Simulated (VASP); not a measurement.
Input of a VASP 6.6.1 run:

INCAR

```
SYSTEM = BN
PREC = Accurate
ENCUT = 600
EDIFF = 1E-6
ISMEAR = 0
SIGMA = 0.05
LREAL = .False.
LASPH = .True.
NELM = 120
ALGO = Normal
ISIF = 2
LWAVE = .False.
LCHARG = .True.
GGA = PE
LELF = .True.
LVHAR = .True.
NBANDS = 16
GGA_COMPAT = .False.
```

Contents of KPOINTS:

```
regular mesh
0
Gamma
  12 12 6
  0 0 0
```

Contents of POSCAR:

```
BN
1.0
    2.4899120878      0.0000000000      0.0000000000
   -1.2449560439      2.1563271213      0.0000000000
    0.0000000000      0.0000000000      4.4469829889
B N
2 2
Direct
    0.6666666667      0.3333333333      0.9998064452
    0.3333333333      0.6666666667      0.4998064452
    0.6666666667      0.3333333333      0.6488647181
    0.3333333333      0.6666666667      0.1488647181
```

Potentials or basis: VASP PAW PBE potentials, release 64 (B, N).

Command:

```sh
$ cat potpaw_PBE.64/B/POTCAR potpaw_PBE.64/N/POTCAR > POTCAR
$ mpirun -np 1 vasp_std > vasp.out
```

Question: Estimate the band gap on the k mesh.

Answer: 3.18 eV (least direct gap 6.41 eV).

Question: Predict the pressure.

Answer: -1.0 GPa.

Stress tensor (GPa, compression positive):
```
 24.99   0.00   0.00
  0.00  24.99   0.00
  0.00   0.00 -52.97
```

Caveat: the stress differs along the axes, from -53 to 25 GPa; forces of over 1 eV/Å act on the atoms, so gaps and moduli don't describe the material at rest. A k mesh can miss the band edges.

The PBE single point behind this (4 atoms in its input) took 26 s on one MPI rank of Intel Xeon 8481C. The host was shared with other jobs.
